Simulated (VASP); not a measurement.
Here is a VASP 6.6.1 calculation.

INCAR

```
SYSTEM = Rb4Na3Si
  PREC = Accurate
  ENCUT = 500
  EDIFF = 1E-6
  ISMEAR = -1
  SIGMA = 0.1
  LREAL = .FALSE.
  LASPH = .TRUE.
  NELM = 120
  ALGO = Normal
  ISIF = 2
  LWAVE = .FALSE.
  LCHARG = .TRUE.
  GGA = PE
  LELF = .TRUE.
  LVHAR = .TRUE.
  NBANDS = 40
  GGA_COMPAT = .FALSE.
```

File KPOINTS:

```
Automatic mesh
0
G
  6 6 6
  0 0 0
```

File POSCAR:

```
Rb4Na3Si
1.0
   -4.1288600000      4.1288600000      4.1288600000
    4.1288600000     -4.1288600000      4.1288600000
    4.1288600000      4.1288600000     -4.1288600000
Si Rb Na
1 4 3
Direct
    0.0000000000      0.0000000000      0.0000000000
    0.3804000000      0.3804000000      0.3804000000
    0.6196000000      0.0000000000      0.0000000000
    0.0000000000      0.0000000000      0.6196000000
    0.0000000000      0.6196000000      0.0000000000
    0.0000000000      0.5000000000      0.5000000000
    0.5000000000      0.0000000000      0.5000000000
    0.5000000000      0.5000000000      0.0000000000
```

Potentials or basis: VASP PAW PBE potentials, release 64 (Si, Rb_sv, Na_pv).

The run is started by

```sh
$ cat potpaw_PBE.64/Si/POTCAR potpaw_PBE.64/Rb_sv/POTCAR potpaw_PBE.64/Na_pv/POTCAR > POTCAR
$ mpirun -np 1 vasp_std > vasp.out
```

Question: What does it give for the band gap on the k mesh?

Answer: Zero (an odd number of electrons rules out a gap without spin polarisation).

Question: Predict the pressure.

Answer: 8.1 GPa.

Question: Estimate the largest force.

Answer: 2.249 eV/Å.

Forces in eV/Å, atoms in the order of the input:
```
Si   0.000  0.000  0.000
Rb   1.298  1.298  1.298
Rb   1.298 -1.298 -1.298
Rb  -1.298 -1.298  1.298
Rb  -1.298  1.298 -1.298
Na   0.000  0.000  0.000
Na   0.000  0.000  0.000
Na   0.000  0.000  0.000
```

Caveat: the cell stands under pressure; forces of over 1 eV/Å act on the atoms, so gaps and moduli don't describe the material at rest.

Timing: the PBE single point behind this (8 atoms in its input) took 3.8 min of wall time on one MPI rank of Intel Xeon (Emerald Rapids). The host was shared with other jobs, which can slow a run.
